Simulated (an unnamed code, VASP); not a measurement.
# Two plane-wave programs on Pt

```
Pt
1.0
     2.70829    0.00000    0.00000
    -1.35415    2.34545    0.00000
     0.00000    0.00000    9.35302
Pt
4
Cartesian
  1.0121 0.5843 3.5074
  1.0121 0.5843 8.1839
  0.3421 1.7611 1.1691
  0.3421 1.7611 5.8456
```

Alike in both runs: functional LDA; k mesh 18 × 18 × 6; occupations gaussian, width 0.15 eV; no spin polarisation.

The unnamed code relaxed the structure, and its values are those at the end. VASP's run is a single point on that final structure, the one shown.

|  | VASP | unnamed code |
| --- | --- | --- |
| version | VASP 6.6.1 | unnamed code |
| potentials or method | VASP PAW LDA potentials, release 64 (Pt), cutoff 520 eV | scalar-relativistic, plane waves, PAW |
| valence electrons in the cell | 40 | 72 |

|  | VASP | unnamed code | unnamed code less VASP |
| --- | --- | --- | --- |
| gap on the k mesh at the Fermi level (eV) | none | none | - |
| pressure (GPa) | 1.8 | 0.9 | -0.89 |
| rms of the force components (eV/Å) | 0.004 | 0.004 | +0.0002 |

LDA's correlation is that of Perdew and Zunger in VASP and of Perdew and Wang (1992) in the unnamed code. A gap of «none» marks a metal or a gap that the smearing closes. VASP's potentials hold 40 valence electrons a cell and the unnamed code's 72, so a difference there can come from the potentials and not from the codes. The unnamed code's warnings: stress scf threshold loose.

Neither program's run includes spin-orbit coupling.

Run times:

|  | unnamed code | VASP |
| --- | --- | --- |
| wall time | 96 s | not given |
| run on | 4 threads | 1 core |
| processor | Arm Neoverse V1 | AMD EPYC 9R45 (Zen 5) |
| launch command | `dft run input.yaml --threads 4 --pin off --max-ram 8192MiB --backend cpu --events-out ev --progress --plain --runs-dir out` | `mpirun -np 1 vasp_std > vasp.out` |

Each run was timed once on a host shared with other jobs, which can slow it. The unnamed code's time covers its whole relaxation, of 5 steps. The unnamed code was a development build. These times show the scale of the cost.
